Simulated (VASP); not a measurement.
# Ta7Ti (P-6m2) in VASP: single point with PBE

Aim: the single point of Ta7Ti with PBE.

All numbers are computed with VASP 6.6.1; they aren't measurements. Logs are shortened: lines on timing, memory, paths and dates and some standing lists are left out, and cuts for length are marked.

## Step 1: The cell of the first run

It takes space group P-6m2 (No. 187, hexagonal). The conventional cell has a = 5.776 Å, b = 5.776 Å, c = 5.110 Å, α = 90.00°, β = 90.00°, γ = 120.00°. Ti (site symmetry -6m2) has 12 Ta at 2.89 to 3.05 Å within 3.8 Å. Within 3.8 Å of Ta (site symmetry mm2) lie 10 Ta at 2.87 to 3.06 Å and 2 Ti at 2.89 Å. Ta (site symmetry mm2) has 10 Ta at 2.89 to 3.05 Å and 2 Ti at 3.05 Å within 3.8 Å. Within 3.8 Å of Ta (site symmetry -6m2) lie 12 Ta at 2.89 to 3.06 Å.

The cell was generated, and may not be a known phase.

## Step 2: Single point, PBE

Input file INCAR:

```
SYSTEM = Ta7Ti
PREC = Accurate
ENCUT = 500
EDIFF = 1E-6
ISMEAR = 0
SIGMA = 0.2
LREAL = .False.
LASPH = .True.
NELM = 120
ALGO = Normal
ISIF = 2
LWAVE = .False.
LCHARG = .False.
GGA = PE
NBANDS = 54
GGA_COMPAT = .False.
```

Input file KPOINTS:

```
Automatic mesh
0
Gamma
  3 3 3
  0 0 0
```

Input file POSCAR:

```
Ta7Ti
1.0
    5.7756657072      0.0000000027      0.0000000000
   -2.8878328559      5.0018732249      0.0000000000
    0.0000000000      0.0000000000      5.1100519451
Ti Ta
1 7
Direct
    0.0000000000      0.0000000000      0.0000000000
    0.0018935125      0.5009467563      0.0000000000
    0.4990532437      0.5009467563      0.0000000000
    0.4990532437      0.9981064875      0.0000000000
    0.1665085616      0.3330171233      0.5000000000
    0.1665085616      0.8334914384      0.5000000000
    0.6669828767      0.8334914384      0.5000000000
    0.6666666667      0.3333333333      0.5000000000
```

Potentials or basis: VASP PAW PBE potentials, release 64 (Ti_sv, Ta_pv).

On the command line:

```console
$ cat potpaw_PBE.64/Ti_sv/POTCAR potpaw_PBE.64/Ta_pv/POTCAR > POTCAR
$ mpirun -np 1 vasp_std > vasp.out
```

OUTCAR:

```text
SYSTEM = Ta7Ti
   PREC = Accurate
   ENCUT = 500
   EDIFF = 1E-6
   ISMEAR = 0
   LREAL = .False.
   LASPH = .True.
   NELM = 120
   ISIF = 2
   GGA = PE

 ion  position               nearest neighbor table
   1  0.000  0.000  0.000-   4 2.89   2 2.89   3 2.89   3 2.89   4 2.89   2 2.89   6 3.05   6 3.05
                             7 3.05   7 3.05   5 3.05   5 3.05
   2  0.002  0.501  0.000-   3 2.87   4 2.87   1 2.89   1 2.89   3 2.90   4 2.90   5 3.05   5 3.05
                             6 3.05   6 3.05   8 3.06   8 3.06
   3  0.499  0.501  0.000-   2 2.87   4 2.87   1 2.89   1 2.89   2 2.90   4 2.90   5 3.05   5 3.05
                             7 3.05   7 3.05   8 3.06   8 3.06
   4  0.499  0.998  0.000-   3 2.87   2 2.87   1 2.89   1 2.89   3 2.90   2 2.90   7 3.05   7 3.05
                             6 3.05   6 3.05   8 3.06   8 3.06
   5  0.167  0.333  0.500-   6 2.89   7 2.89   8 2.89   8 2.89   6 2.89   7 2.89   2 3.05   2 3.05
                             3 3.05   3 3.05   1 3.05   1 3.05
   6  0.167  0.833  0.500-   7 2.89   5 2.89   8 2.89   8 2.89   7 2.89   5 2.89   4 3.05   4 3.05
                             2 3.05   2 3.05   1 3.05   1 3.05
   7  0.667  0.833  0.500-   6 2.89   5 2.89   8 2.89   8 2.89   6 2.89   5 2.89   4 3.05   4 3.05
                             3 3.05   3 3.05   1 3.05   1 3.05
   8  0.667  0.333  0.500-   5 2.89   7 2.89   6 2.89   6 2.89   5 2.89   7 2.89   2 3.06   2 3.06
                             4 3.06   4 3.06   3 3.06   3 3.06

  LATTYP: Found a hexagonal cell.
 ALAT       =     5.7756657072
 C/A-ratio  =     0.8847554904

  Lattice vectors:

 A1 = (   5.7756657072,   0.0000000027,   0.0000000000)
 A2 = (  -2.8878328559,   5.0018732249,   0.0000000000)
 A3 = (   0.0000000000,   0.0000000000,   5.1100519451)

Analysis of symmetry for initial positions (statically):
=====================================================================
 Subroutine PRICEL returns:
 Original cell was already a primitive cell.

 Routine SETGRP: Setting up the symmetry group for a
 hexagonal supercell.

 Subroutine GETGRP returns: Found 12 space group operations
 (whereof 12 operations were pure point group operations)
 out of a pool of 24 trial point group operations.

The static configuration has the point symmetry D_3h.

Analysis of symmetry for dynamics (positions and initial velocities):
=====================================================================
 Subroutine PRICEL returns:
 Original cell was already a primitive cell.

 Routine SETGRP: Setting up the symmetry group for a
 hexagonal supercell.

 Subroutine GETGRP returns: Found 12 space group operations
 (whereof 12 operations were pure point group operations)
[... 105 lines left out ...]
   PSTRESS=    0.0 pullay stress
   NELECT =      89.0000    total number of electrons
   NUPDOWN=      -1.0000    fix difference up-down
   EMIN   =  10.00;   EMAX   =-10.00  energy-range for DOS
   EFERMI =   0.00;   METHOD = LEGACY
   ISMEAR =     0;   SIGMA  =   0.20  broadening in eV -4-tet -1-fermi 0-gaus
   EFERMI_NEDOS =   21; number of points for ismear=-14 and -15
   IALGO  =     38    algorithm
   IMIX   =      4    mixing-type and parameters
     AMIX     =   0.40;   BMIX     =  1.00
     AMIX_MAG =   1.60;   BMIX_MAG =  1.00
  volume/ion in A,a.u.               =      18.45       124.53
  Fermi-wavevector in a.u.,A,eV,Ry     =   1.382987  2.613467 26.023231  1.912654
  Thomas-Fermi vector in A             =   2.507627
   LORBIT       =      0    0 simple, 1 ext, 2 COOP (PROOUT), +10 PAW based schemes
   GGA     = PE    functional components
   LHFCALC =     F    Hartree Fock is set to
   AEXX    =    0.0000 exact exchange contribution
   IVDW    =     0    specifies the selected vdW correction
   LEPSILON=     F    determine dielectric tensor
   LRPA    =     F    only Hartree local field effects (RPA)
 non-spin polarized calculation
 Gauss-broadening in eV      SIGMA  =   0.20
  energy-cutoff  :      500.00
  volume of cell :      147.63
 maximum number of plane-waves:      3759
 NGX is ok and might be reduce to    42
   NGX = 21   NGY = 21   NGZ = 19

 number of electron      88.9999992 magnetization

 Free energy of the ion-electron system (eV)
  ---------------------------------------------------
  ext. energy  EPLUGINS =         0.00000000
  ---------------------------------------------------
  free energy    TOTEN  =       -88.58746072 eV

  energy without entropy =      -88.42332532  energy(sigma->0) =      -88.50539302

 E-fermi :   5.9576     XC(G=0): -12.3286

 val. band max:        5.9265535593   @ k =   0.0000   0.0000   0.0000
 cond. band min:       5.9821497441   @ k =   0.3333   0.0000   0.0000
 fundamental gap:      0.0555961847
 Fermi energy:         5.9575819734

 k-point     1 :       0.0000    0.0000    0.0000
  band No.  band energies     occupation
      1     -50.6600      2.00000
      2     -28.6962      2.00000
      3     -28.6312      2.00000
      4     -28.6312      2.00000
      5     -28.5726      2.00000
      6     -28.5339      2.00000
[... 331 lines left out ...]
     53       7.5434      0.00000
     54       8.1541      0.00000

------------------------ aborting loop because EDIFF is reached ----------------------------------------

  FORCE on cell =-STRESS in cart. coord.  units (eV):
  Direction    XX          YY          ZZ          XY          YZ          ZX
  --------------------------------------------------------------------------------------
  -------------------------------------------------------------------------------------
  Total       -0.0805527     -0.0805527      0.0448492     -0.0000000     -0.0000000      0.0000000
  in kB       -0.8742400     -0.8742400      0.4867490     -0.0000000     -0.0000000      0.0000000
  external PRESSURE =      -0.4205770 kB  Pullay stress =       0.0000000 kB

 VOLUME and BASIS-vectors are now :
 -----------------------------------------------------------------------------
  energy-cutoff  :      500.00
  volume of cell :      147.63
      direct lattice vectors                 reciprocal lattice vectors
     5.775665707  0.000000003  0.000000000     0.173140215  0.099962550  0.000000000
    -2.887832856  5.001873225  0.000000000    -0.000000000  0.199925099  0.000000000
     0.000000000  0.000000000  5.110051945     0.000000000  0.000000000  0.195692727

 POSITION                                       TOTAL-FORCE (eV/Angst)
 -----------------------------------------------------------------------------------
      0.00000      0.00000      0.00000        -0.000000     -0.000000      0.000000
     -1.43571      2.50567      0.00000         0.008746      0.005049      0.000000
      1.43571      2.50567      0.00000        -0.008746      0.005049      0.000000
     -0.00000      4.99240      0.00000         0.000000     -0.010099     -0.000000
     -0.00000      1.66571      2.55503         0.000000     -0.001524      0.000000
     -1.44529      4.16902      2.55503        -0.001320      0.000762      0.000000
      1.44529      4.16902      2.55503         0.001320      0.000762      0.000000
      2.88783      1.66729      2.55503        -0.000000     -0.000000      0.000000
 -----------------------------------------------------------------------------------
    total drift:                                0.000000     -0.000000     -0.000000

  FREE ENERGIE OF THE ION-ELECTRON SYSTEM (eV)
  ---------------------------------------------------
  free  energy   TOTEN  =       -88.5874607189 eV

  energy  without entropy=      -88.4233253244  energy(sigma->0) =      -88.50539302
```

OSZICAR:

```text
N       E                     dE             d eps       ncg     rms          rms(c)
DAV:   1     0.981757627421E+03    0.98176E+03   -0.46733E+04   648   0.171E+03
DAV:   2    -0.241211190989E+02   -0.10059E+04   -0.98663E+03   660   0.524E+02
DAV:   3    -0.891480283101E+02   -0.65027E+02   -0.61642E+02   910   0.112E+02
DAV:   4    -0.930983622261E+02   -0.39503E+01   -0.37742E+01   896   0.219E+01
DAV:   5    -0.932413705183E+02   -0.14301E+00   -0.14113E+00   826   0.402E+00    0.346E+01
DAV:   6    -0.930637429846E+02    0.17763E+00   -0.39190E+01   904   0.244E+01    0.258E+01
DAV:   7    -0.902570172949E+02    0.28067E+01   -0.80239E+01   860   0.360E+01    0.158E+01
DAV:   8    -0.894611520011E+02    0.79587E+00   -0.93447E+00   800   0.126E+01    0.622E+00
DAV:   9    -0.889259460371E+02    0.53521E+00   -0.98117E-01   852   0.492E+00    0.423E+00
DAV:  10    -0.886920666879E+02    0.23388E+00   -0.40077E-01   928   0.242E+00    0.245E+00
DAV:  11    -0.885965664737E+02    0.95500E-01   -0.27902E-01   920   0.218E+00    0.861E-01
DAV:  12    -0.885950922405E+02    0.14742E-02   -0.21368E-01   936   0.202E+00    0.899E-01
DAV:  13    -0.885906918168E+02    0.44004E-02   -0.20431E-02   818   0.793E-01    0.541E-01
DAV:  14    -0.885877574060E+02    0.29344E-02   -0.97789E-03   896   0.455E-01    0.181E-01
DAV:  15    -0.885874690561E+02    0.28835E-03   -0.27839E-03   952   0.224E-01    0.314E-02
DAV:  16    -0.885874608878E+02    0.81682E-05   -0.11033E-04   794   0.647E-02    0.759E-03
DAV:  17    -0.885874607189E+02    0.16894E-06   -0.76100E-06   818   0.120E-02
   1 F= -.88587461E+02 E0= -.88505393E+02  d E =-.164135E+00
```

Wall time 60 s (1 thread of Intel Xeon (Emerald Rapids), shared host); peak memory 0.26 GiB.

What came out:

```
Free energy            : -88.5875 eV
Pressure               : 0.0 GPa
Largest force          : 0.010 eV/Å
Band gap on the k mesh : zero (an odd number of electrons rules out a gap without spin polarisation)
```

Forces on the atoms (eV/Å):
```
Ti   0.000  0.000  0.000
Ta   0.009  0.005  0.000
Ta  -0.009  0.005  0.000
Ta   0.000 -0.010  0.000
Ta   0.000 -0.002  0.000
Ta  -0.001  0.001  0.000
Ta   0.001  0.001  0.000
Ta   0.000  0.000  0.000
```

Levels at points of the mesh, in eV from the Fermi level:
| k point | band 41 | band 42 | band 43 | band 44 | band 45 | band 46 | band 47 | band 48 |
| --- | --- | --- | --- | --- | --- | --- | --- | --- |
| (0.00, 0.00, 0.00) | -0.24 | -0.18 | -0.18 | -0.03 | 0.56 | 0.56 | 0.66 | 0.66 |

Caveat: the k points lie up to 0.42 Å⁻¹ apart, too coarse for converged energies and pressures of a metal; spin-orbit coupling is left out, which moves the levels of the heavy elements.

The gap in the log of VASP goes by the Fermi energy; the results here count the filled bands.